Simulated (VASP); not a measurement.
# C: single point with BLYP

Crystal: C.

```
C
1.0
     2.47000    0.00000    0.00000
    -1.23500    2.13908    0.00000
     0.00000    0.00000    6.79000
C
4
Direct
  0.00000 0.00000 0.00000
  0.00000 0.00000 0.50000
  0.33333 0.66667 0.00500
  0.66667 0.33333 0.50500
```

* Program: VASP 6.6.1
* Task: single point
* Functional: BLYP
* Potentials or basis: VASP PAW PBE potentials, release 64 (C)
* Cutoff: 600 eV
* k mesh: 11 × 11 × 4
* Occupations: fermi-dirac, width 0.1 eV
* Spin: no spin polarisation

The pressure is 2.2 GPa and the largest force is 0.576 eV/Å.

Forces on the atoms (eV/Å):
```
C    0.000  0.000  0.576
C    0.000  0.000  0.576
C    0.000  0.000 -0.576
C    0.000  0.000 -0.576
```

Stress tensor (GPa, compression positive):
```
1.14 0.00 0.00
0.00 1.14 0.00
0.00 0.00 4.32
```

It took 33 s on 1 thread of Intel(R) Xeon(R) Processor (Emerald Rapids) (shared host), peak memory 0.16 GiB.

Caveat: this functional lacks dispersion, which binds layers or chains, so the pressure and a relaxed spacing across them are unreliable; the PAW data sets were made with another functional, which shifts forces and pressure a little.
